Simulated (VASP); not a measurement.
Wanted: the native input for a VASP 6.6.1 run.

| Item | Value |
| --- | --- |
| Task | single point |
| Functional | PBEsol |
| Potentials or basis | VASP PAW PBE potentials, release 64 (Pb_d, Sr_sv, Br) |
| Cutoff | 400 eV |
| k mesh | 6 × 6 × 6 |
| Occupations | fermi-dirac, width 0.0971 eV |
| Spin | no spin polarisation |
| Dipole correction | no |
| k mesh for the DOS | 9 × 9 × 9 |
| Occupations for the DOS | tetrahedron |
| Further INCAR settings | ALGO = Normal; EDIFF = 1e-06 |

SrPbBr3:

```
Pb Sr Br
1.0
     5.51681    0.00000    0.00000
     0.00000    5.51681    0.00000
     0.00000    0.00000    5.51681
Pb Sr Br
1 1 3
Direct
  0.50000 0.50000 0.50000
  0.00000 0.00000 0.00000
  0.00000 0.50000 0.50000
  0.50000 0.00000 0.50000
  0.50000 0.50000 0.00000
```

These files were run (other wordings do the same):

POSCAR

```
SrPbBr3
1.0
    5.5168100000      0.0000000000      0.0000000000
    0.0000000000      5.5168100000      0.0000000000
    0.0000000000      0.0000000000      5.5168100000
Pb Sr Br
1 1 3
Direct
    0.5000000000      0.5000000000      0.5000000000
    0.0000000000      0.0000000000      0.0000000000
    0.0000000000      0.5000000000      0.5000000000
    0.5000000000      0.0000000000      0.5000000000
    0.5000000000      0.5000000000      0.0000000000
```

INCAR.step1

```
SYSTEM = SrPbBr3
PREC     = Accurate       ! precision mode
ENCUT    = 400            ! plane-wave cutoff, eV
EDIFF    = 1E-6           ! SCF threshold, eV
ISMEAR   = -1             ! smearing method
SIGMA    = 0.0971         ! smearing width, eV
LREAL    = .False.        ! projectors in reciprocal space
LASPH    = .True.         ! aspherical terms in the spheres
NELM     = 120            ! most SCF steps
ALGO     = Normal         ! electronic algorithm
ISIF     = 2              ! what is computed and relaxed
LWAVE    = .False.        ! write WAVECAR
LCHARG   = .True.         ! write CHGCAR
GGA      = PS             ! functional
NBANDS   = 30             ! bands
GGA_COMPAT= .False.      
NEDOS    = 2001           ! points of the DOS
LORBIT   = 11             ! projections on sites
```

KPOINTS.step1

```
regular mesh
0
Gamma
  6 6 6
  0 0 0
```

INCAR.step2

```
SYSTEM = SrPbBr3
PREC     = Accurate       ! precision mode
ENCUT    = 400            ! plane-wave cutoff, eV
EDIFF    = 1E-6           ! SCF threshold, eV
ISMEAR   = -5             ! smearing method
SIGMA    = 0.0971         ! smearing width, eV
LREAL    = .False.        ! projectors in reciprocal space
LASPH    = .True.         ! aspherical terms in the spheres
NELM     = 120            ! most SCF steps
ALGO     = Normal         ! electronic algorithm
ISIF     = 2              ! what is computed and relaxed
LWAVE    = .False.        ! write WAVECAR
LCHARG   = .False.        ! write CHGCAR
GGA      = PS             ! functional
LORBIT   = 10             ! projections on sites
NEDOS    = 1001           ! points of the DOS
ICHARG   = 11             ! starting density
GGA_COMPAT= .False.
```

KPOINTS.step2

```
regular mesh
0
Gamma
  9 9 9
  0 0 0
```

Potentials or basis: VASP PAW PBE potentials, release 64 (Pb_d, Sr_sv, Br).

Launch:

```sh
$ cat potpaw_PBE.64/Pb_d/POTCAR potpaw_PBE.64/Sr_sv/POTCAR potpaw_PBE.64/Br/POTCAR > POTCAR
$ cp INCAR.step1 INCAR
$ cp KPOINTS.step1 KPOINTS
$ mpirun -np 1 vasp_std > vasp.out
$ cp INCAR.step2 INCAR
$ cp KPOINTS.step2 KPOINTS
$ mpirun -np 1 vasp_std > vasp.out
```

It gave:

The valence electrons inside the program's atomic spheres are Pb 12.03; Sr 7.78; Br 4.87.

Caveat: an odd number of electrons without spin polarisation forces a metal; a magnetic or distorted state may lie lower.

Run time: 110 s on 1 thread of Intel(R) Xeon(R) Processor (Emerald Rapids), with other jobs on the host, peak memory 0.27 GiB.
